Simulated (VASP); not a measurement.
# HRh8 (F-43m) in VASP: single point with PBE

Aim: the single point of HRh8 with PBE.

All numbers are computed with VASP 6.6.1; they aren't measurements. Logs are shortened: lines on timing, memory, paths and dates and some standing lists are left out, and cuts for length are marked.

## Step 1: The cell of the first run

It takes space group F-43m (No. 216, cubic). Conventional cell: a = 7.747 Å, b = 7.747 Å, c = 7.747 Å, α = 90.00°, β = 90.00°, γ = 90.00°. Rh (site symmetry 3m) has 1 H at 1.74 Å within 2.3 Å. Within 3.6 Å of Rh (site symmetry 3m) lie 12 Rh at 2.74 Å and 3 H at 3.21 Å. Within 2.3 Å of H (site symmetry -43m) lie 4 Rh at 1.74 Å.

## Step 2: Single point, PBE

The input, INCAR:

```
PREC = Accurate
ENCUT = 520
EDIFF = 1E-6
ISMEAR = 0
SIGMA = 0.1
LREAL = F
LASPH = T
NELM = 60
ALGO = Fast
ISIF = 2
LWAVE = F
LCHARG = F
GGA = PE
NBANDS = 70
```

The input, KPOINTS:

```
Automatic mesh
0
Gamma
  8 8 8
```

The input, POSCAR:

```
HRh8
1.0
    0.0000000000      3.8735913834      3.8735913834
    3.8735913834      0.0000000000      3.8735913834
    3.8735913834      3.8735913834      0.0000000000
Rh H
8 1
Direct
   -0.0050267018     -0.0050267018     -0.0050267018
   -0.0050267018     -0.0050267018      0.5150801053
   -0.0050267018      0.5150801053     -0.0050267018
    0.0003752252      0.4998749249      0.4998749249
    0.5150801053     -0.0050267018     -0.0050267018
    0.4998749249      0.0003752252      0.4998749249
    0.4998749249      0.4998749249      0.0003752252
    0.4998749249      0.4998749249      0.4998749249
    0.1250000000      0.1250000000      0.1250000000
```

Potentials or basis: VASP PAW PBE potentials, release 64 (Rh_pv, H).

Command:

```console
cat potpaw_PBE.64/Rh_pv/POTCAR potpaw_PBE.64/H/POTCAR > POTCAR
mpirun -np 1 vasp_std > vasp.out
```

OUTCAR:

```text
PREC = Accurate
   ENCUT = 520
   EDIFF = 1E-6
   ISMEAR = 0
   LREAL = F
   LASPH = T
   NELM = 60
   ISIF = 2
   GGA = PE

 ion  position               nearest neighbor table
   1  0.995  0.995  0.995-   9 1.74   3 2.63   5 2.63   2 2.63   7 2.74   7 2.74   4 2.74   6 2.74
                             4 2.74   6 2.74   5 2.85   3 2.85   2 2.85
   2  0.995  0.995  0.515-   9 1.74   3 2.63   5 2.63   1 2.63   6 2.74   4 2.74   8 2.74   8 2.74
                             6 2.74   4 2.74   5 2.85   3 2.85   1 2.85
   3  0.995  0.515  0.995-   9 1.74   2 2.63   5 2.63   1 2.63   7 2.74   4 2.74   8 2.74   8 2.74
                             7 2.74   4 2.74   5 2.85   2 2.85   1 2.85
   4  0.000  0.500  0.500-   6 2.74   7 2.74   8 2.74   3 2.74   2 2.74   1 2.74   1 2.74   3 2.74
                             2 2.74   6 2.74   7 2.74   8 2.74
   5  0.515  0.995  0.995-   9 1.74   2 2.63   3 2.63   1 2.63   7 2.74   6 2.74   8 2.74   8 2.74
                             7 2.74   6 2.74   3 2.85   2 2.85   1 2.85
   6  0.500  0.000  0.500-   4 2.74   7 2.74   8 2.74   5 2.74   2 2.74   1 2.74   1 2.74   2 2.74
                             5 2.74   8 2.74   4 2.74   7 2.74
   7  0.500  0.500  0.000-   4 2.74   6 2.74   8 2.74   5 2.74   3 2.74   1 2.74   1 2.74   3 2.74
                             5 2.74   4 2.74   8 2.74   6 2.74
   8  0.500  0.500  0.500-   4 2.74   6 2.74   7 2.74   3 2.74   5 2.74   5 2.74   3 2.74   2 2.74
                             2 2.74   4 2.74   6 2.74   7 2.74
   9  0.125  0.125  0.125-   2 1.74   3 1.74   5 1.74   1 1.74

  LATTYP: Found a face centered cubic cell.
 ALAT       =     7.7471827668

  Lattice vectors:

 A1 = (   0.0000000000,   3.8735913834,   3.8735913834)
 A2 = (   3.8735913834,   0.0000000000,   3.8735913834)
 A3 = (   3.8735913834,   3.8735913834,   0.0000000000)

Analysis of symmetry for initial positions (statically):
=====================================================================
 Subroutine PRICEL returns:
 Original cell was already a primitive cell.

 Routine SETGRP: Setting up the symmetry group for a
 face centered cubic supercell.

 Subroutine GETGRP returns: Found 24 space group operations
 (whereof  6 operations were pure point group operations)
 out of a pool of 48 trial point group operations.

The static configuration has the point symmetry C_3v.
 The point group associated with its full space group is T_d .

Analysis of symmetry for dynamics (positions and initial velocities):
=====================================================================
 Subroutine PRICEL returns:
 Original cell was already a primitive cell.

 Routine SETGRP: Setting up the symmetry group for a
 face centered cubic supercell.

 Subroutine GETGRP returns: Found 24 space group operations
 (whereof  6 operations were pure point group operations)
 out of a pool of 48 trial point group operations.

The dynamic configuration has the point symmetry C_3v.
 The point group associated with its full space group is T_d .

 Subroutine INISYM returns: Found 24 space group operations
 (whereof  6 operations are pure point group operations),
 and found     1 'primitive' translations

----------------------------------------------------------------------------------------

                                     Primitive cell

  volume of cell :     116.2442

  direct lattice vectors                    reciprocal lattice vectors
     0.000000000  3.873591383  3.873591383    -0.129079180  0.129079180  0.129079180
     3.873591383  0.000000000  3.873591383     0.129079180 -0.129079180  0.129079180
     3.873591383  3.873591383  0.000000000     0.129079180  0.129079180 -0.129079180

  length of vectors
     5.478085469  5.478085469  5.478085469     0.223571698  0.223571698  0.223571698

  position of ions in fractional coordinates (direct lattice)
     0.994973298  0.994973298  0.994973298
     0.994973298  0.994973298  0.515080105
     0.994973298  0.515080105  0.994973298
     0.000375225  0.499874925  0.499874925
     0.515080105  0.994973298  0.994973298
     0.499874925  0.000375225  0.499874925
     0.499874925  0.499874925  0.000375225
     0.499874925  0.499874925  0.499874925
     0.125000000  0.125000000  0.125000000

  ion indices of the primitive-cell ions
   primitive index   ion index
                 1           1
                 2           2
                 3           3
                 4           4
                 5           5
                 6           6
                 7           7
                 8           8
                 9           9

----------------------------------------------------------------------------------------

 KPOINTS: Automatic mesh

Automatic generation of k-mesh.
 Grid dimensions read from file:
 generate k-points for:    8    8    8

 Generating k-lattice:

  Cartesian coordinates                     Fractional coordinates (reciprocal lattice)
    -0.016134898  0.016134898  0.016134898     0.125000000  0.000000000  0.000000000
     0.016134898 -0.016134898  0.016134898     0.000000000  0.125000000  0.000000000
     0.016134898  0.016134898 -0.016134898     0.000000000  0.000000000  0.125000000

  Length of vectors
     0.027946462  0.027946462  0.027946462

  Shift w.r.t. Gamma in fractional coordinates (k-lattice)
     0.000000000  0.000000000  0.000000000

 Subroutine IBZKPT returns following result:
 ===========================================

 Found     29 irreducible k-points:

 Following reciprocal coordinates:
            Coordinates               Weight
  0.000000  0.000000  0.000000      1.000000
  0.125000  0.000000  0.000000      8.000000
  0.250000  0.000000  0.000000      8.000000
  0.375000  0.000000  0.000000      8.000000
  0.500000  0.000000  0.000000      4.000000
  0.125000  0.125000  0.000000      6.000000
[... 16 lines left out ...]
  0.500000  0.250000  0.125000     48.000000
 -0.375000  0.250000  0.125000     24.000000
 [... further k-points ...]
   k-points           NKPTS =     29   k-points in BZ     NKDIM =     29   number of bands    NBANDS=     70
   number of dos      NEDOS =    301   number of ions     NIONS =      9
   total plane-waves  NPLWV =  74088
   dimension x,y,z NGX =    42 NGY =   42 NGZ =   42
   dimension x,y,z NGXF=    84 NGYF=   84 NGZF=   84
   ions per type =               8   1
   NGX,Y,Z   is equivalent  to a cutoff of  12.75, 12.75, 12.75 a.u.
   NGXF,Y,Z  is equivalent  to a cutoff of  25.49, 25.49, 25.49 a.u.
 SYSTEM =  unknown system
   PREC   = accura    normal or accurate (medium, high low for compatibility)
   ISTART =      0    job   : 0-new  1-cont  2-samecut
   ICHARG =      2    charge: 1-file 2-atom 10-const
   ISPIN  =      1    spin polarized calculation?
   LNONCOLLINEAR =      F non collinear calculations
   LSORBIT =      F    spin-orbit coupling
   LASPH  =      T    aspherical Exc in radial PAW
   ENCUT  =  520.0 eV  38.22 Ry    6.18 a.u.  10.19 10.19 10.19*2*pi/ulx,y,z
   NELM   =     60;   NELMIN=  2; NELMDL= -5     # of ELM steps
   EDIFF  = 0.1E-05   stopping-criterion for ELM
   LREAL  =      F    real-space projection
   EDIFFG = 0.1E-04   stopping-criterion for IOM
   NSW    =      0    number of steps for IOM
   IBRION =     -1    ionic relax: 0-MD 1-quasi-New 2-CG
   NFREE  =      0    steps in history (QN), initial steepest desc. (CG)
   ISIF   =      2    stress and relaxation
   ISYM   =      2    0-nonsym 1-usesym 2-fastsym
   POTIM  = 0.5000    time-step for ionic-motion
   TEBEG  =    0.0;   TEEND  =   0.0 temperature during run
   PSTRESS=    0.0 pullay stress
   NELECT =     121.0000    total number of electrons
   NUPDOWN=      -1.0000    fix difference up-down
   EMIN   =  10.00;   EMAX   =-10.00  energy-range for DOS
   EFERMI =   0.00;   METHOD = LEGACY
   ISMEAR =     0;   SIGMA  =   0.10  broadening in eV -4-tet -1-fermi 0-gaus
   EFERMI_NEDOS =   21; number of points for ismear=-14 and -15
   IALGO  =     68    algorithm
   IMIX   =      4    mixing-type and parameters
     AMIX     =   0.40;   BMIX     =  1.00
     AMIX_MAG =   1.60;   BMIX_MAG =  1.00
  volume/ion in A,a.u.               =      12.92        87.16
  Fermi-wavevector in a.u.,A,eV,Ry     =   1.659126  3.135294 37.452764  2.752701
  Thomas-Fermi vector in A             =   2.746589
   LORBIT       =      0    0 simple, 1 ext, 2 COOP (PROOUT), +10 PAW based schemes
   GGA     = PE    functional components
   LHFCALC =     F    Hartree Fock is set to
   AEXX    =    0.0000 exact exchange contribution
   IVDW    =     0    specifies the selected vdW correction
   LEPSILON=     F    determine dielectric tensor
   LRPA    =     F    only Hartree local field effects (RPA)
 non-spin polarized calculation
 RMM-DIIS sequential band-by-band and
 Gauss-broadening in eV      SIGMA  =   0.10
  energy-cutoff  :      520.00
  volume of cell :      116.24
 maximum number of plane-waves:      3156
 NGX is ok and might be reduce to    42

 number of electron     120.9999996 magnetization

 Free energy of the ion-electron system (eV)
  ---------------------------------------------------
  ext. energy  EPLUGINS =         0.00000000
  ---------------------------------------------------
  free energy    TOTEN  =       -60.96725429 eV

  energy without entropy =      -60.90862265  energy(sigma->0) =      -60.93793847

 E-fermi :  11.1160     XC(G=0): -13.7481

 val. band max:       11.1046924063   @ k =   0.3750   0.3750   0.0000
 cond. band min:      11.1225599383   @ k =   0.1250   0.1250   0.0000
 fundamental gap:      0.0178675320
 Fermi energy:        11.1159930299

 k-point     1 :       0.0000    0.0000    0.0000
  band No.  band energies     occupation
      1     -35.9880      2.00000
      2     -35.8108      2.00000
      3     -35.8108      2.00000
      4     -35.8108      2.00000
      5     -35.7588      2.00000
      6     -35.7588      2.00000
[... 62 lines left out ...]
     69      11.9891      0.00000
     70      13.1813      0.00000
[... 1677 lines left out ...]
     69      15.1947      0.00000
     70      15.6582      0.00000

 [... further k-points ...]

------------------------ aborting loop because EDIFF is reached ----------------------------------------

  FORCE on cell =-STRESS in cart. coord.  units (eV):
  Direction    XX          YY          ZZ          XY          YZ          ZX
  --------------------------------------------------------------------------------------
  -------------------------------------------------------------------------------------
  Total        0.0458074      0.0458074      0.0458074      0.0000000      0.0000000      0.0000000
  in kB        0.6313565      0.6313565      0.6313565      0.0000000      0.0000000      0.0000000
  external PRESSURE =       0.6313565 kB  Pullay stress =       0.0000000 kB

 VOLUME and BASIS-vectors are now :
 -----------------------------------------------------------------------------
  energy-cutoff  :      520.00
  volume of cell :      116.24
      direct lattice vectors                 reciprocal lattice vectors
     0.000000000  3.873591383  3.873591383    -0.129079180  0.129079180  0.129079180
     3.873591383  0.000000000  3.873591383     0.129079180 -0.129079180  0.129079180
     3.873591383  3.873591383  0.000000000     0.129079180  0.129079180 -0.129079180

 POSITION                                       TOTAL-FORCE (eV/Angst)
 -----------------------------------------------------------------------------------
      7.70824      7.70824      7.70824        -0.006580     -0.006580     -0.006580
      5.84933      5.84933      7.70824         0.006580      0.006580     -0.006580
      5.84933      7.70824      5.84933         0.006580     -0.006580      0.006580
      3.87262      1.93776      1.93776         0.002426     -0.002426     -0.002426
      7.70824      5.84933      5.84933        -0.006580      0.006580      0.006580
      1.93776      3.87262      1.93776        -0.002426      0.002426     -0.002426
      1.93776      1.93776      3.87262        -0.002426     -0.002426      0.002426
      3.87262      3.87262      3.87262         0.002426      0.002426      0.002426
      0.96840      0.96840      0.96840        -0.000000     -0.000000     -0.000000
 -----------------------------------------------------------------------------------
    total drift:                                0.000002      0.000002      0.000001

  FREE ENERGIE OF THE ION-ELECTRON SYSTEM (eV)
  ---------------------------------------------------
  free  energy   TOTEN  =       -60.9672542884 eV

  energy  without entropy=      -60.9086226541  energy(sigma->0) =      -60.93793847
```

Wall time 2.7 min (1 thread of Intel Xeon 6975P-C (Granite Rapids), shared host); peak memory 0.35 GiB.

Results:

| Item | Value |
| --- | --- |
| Free energy | -60.9673 eV |
| Pressure | 0.1 GPa |
| Largest force | 0.011 eV/Å |
| Band gap on the k mesh | zero (an odd number of electrons rules out a gap without spin polarisation) |

Forces in eV/Å, atoms in the order of the input:
```
Rh  -0.007 -0.007 -0.007
Rh   0.007  0.007 -0.007
Rh   0.007 -0.007  0.007
Rh   0.002 -0.002 -0.002
Rh  -0.007  0.007  0.007
Rh  -0.002  0.002 -0.002
Rh  -0.002 -0.002  0.002
Rh   0.002  0.002  0.002
H    0.000  0.000  0.000
```
